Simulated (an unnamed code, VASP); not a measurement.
## NbC2: VASP beside the unnamed code

```
CELL_PARAMETERS angstrom
2.29507 0.00000 0.00000
-1.14754 1.98759 0.00000
0.00000 0.00000 12.22008
ATOMIC_POSITIONS crystal
Nb 0.33333 0.66667 0.00000
C 0.66667 0.33333 0.90800
C 0.66667 0.33333 0.09200
```

Change from the starting cell: species swapped into the WS2 type (P-6m2, No. 187).

Alike in both runs: task relaxation of cell and atoms; functional PBE; k mesh 12 × 12 × 2; occupations gaussian, width 0.1 eV; no spin polarisation.

```csv
,VASP,unnamed code
version,VASP 6.6.1,unnamed code
potentials or method,"VASP PAW PBE potentials, release 64 (Nb_sv, C), cutoff 600 eV","scalar-relativistic, plane waves, PAW"
valence electrons in the cell,21,21
```

```tsv
	VASP	unnamed code	unnamed code less VASP
gap on the k mesh at the Fermi level, each at its own relaxed structure (eV)	none	none	-
relaxed volume (Å³/atom)	22.15	19.68	-2.470
relaxed cell length with the largest relative difference (Å)	6.627	5.660	-0.9670
```

A gap of «none» marks a metal or a gap that the smearing closes. One of these differences is far larger than is usual between the two programs; its cause wasn't traced.

Noted on VASP's run: the volume moved by over 15 %.

Time and hardware:

- unnamed code: 36 s of wall time on 1 thread of an AMD EPYC 9R45 (Zen 5), started by `dft run input.yaml --threads 1 --pin off --max-ram 2560MiB --backend cpu --events-out ev --progress --plain --runs-dir out`.

Each run was timed once on a shared host, so it is rough. The unnamed code's time covers its whole relaxation, of 30 steps. The unnamed code was a development build. These times show the scale of the cost.
